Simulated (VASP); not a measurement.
The system is GaAs.

```
Ga As
1.0
     0.00000    2.80169    2.80169
     2.80169    0.00000    2.80169
     2.80169    2.80169    0.00000
Ga As
1 1
Direct
  0.00000 0.00000 0.00000
  0.75000 0.75000 0.75000
```

Base run:

| Item | Value |
| --- | --- |
| Program | VASP 6.6.1 |
| Functional | LDA |
| Potentials or basis | VASP PAW LDA potentials, release 64 (Ga_d, As) |
| Cutoff | 500 eV |
| k mesh | 12 × 12 × 12 |
| Occupations | gaussian, width 0.02 eV |
| Spin | no spin polarisation |

Its results: band gap on the k mesh 0.54 eV; pressure 0.3 GPa.

Task: The run is repeated on the same cell with these changes: functional from LDA to PBEsol; potentials or basis from VASP PAW LDA potentials, release 64 (Ga_d, As) to VASP PAW PBE potentials, release 64 (Ga_d, As). What comes out?

Result: Band gap on the k mesh 0.66 eV; pressure 2.4 GPa.

Caveats: semilocal functionals underestimate gaps, and a narrow one can read as zero; the PAW data sets were made with another functional, which shifts forces and pressure a little (at least some runs).

A k mesh can miss the band edges.

Wall times with 2 atoms in the input: LDA single point, 42 s; PBEsol single point, 50 s. They ran on one MPI rank of Intel Xeon (Emerald Rapids). Launch command: `mpirun -np 1 vasp_std > vasp.out`. This isn't a like-for-like benchmark. The hosts were shared, so the times are rough.
